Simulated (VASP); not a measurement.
BaO, 2 atoms in the cell. The structure is cubic, space group Fm-3m (No. 225). The conventional cell has a = 5.434 Å, b = 5.434 Å, c = 5.434 Å, α = 90.00°, β = 90.00°, γ = 90.00°. Ba (site symmetry m-3m) has 6 O at 2.72 Å within 3.6 Å. Within 3.6 Å of O (site symmetry m-3m) lie 6 Ba at 2.72 Å. 

- Program: VASP 6.6.1
- Task: single point
- Functional: LDA
- Potentials or basis: VASP PAW LDA potentials, release 64 (Ba_sv, O)
- Cutoff: 600 eV
- k mesh: 6 × 6 × 6
- Occupations: gaussian, width 0.01 eV
- Spin: no spin polarisation
- Dipole correction: no
- Further INCAR settings: ALGO = Normal; EDIFF = 1e-06; NBANDS = 15

Potentials or basis: VASP PAW LDA potentials, release 64 (Ba_sv, O).

Launch:

```console
$ cat potpaw_LDA.64/Ba_sv/POTCAR potpaw_LDA.64/O/POTCAR > POTCAR
$ mpirun -np 1 vasp_std > vasp.out
```

Hardware: 1 thread of AMD EPYC 7R43 64-Core Processor (Zen 3), with other jobs on the host.

**Question.** How long does it take, and how much memory?

**Answer.** Run time: 12 s on 1 thread of AMD EPYC 7R43 64-Core Processor (Zen 3), with other jobs on the host, peak memory 0.12 GiB. Counts: scf iterations 13, k points 16.
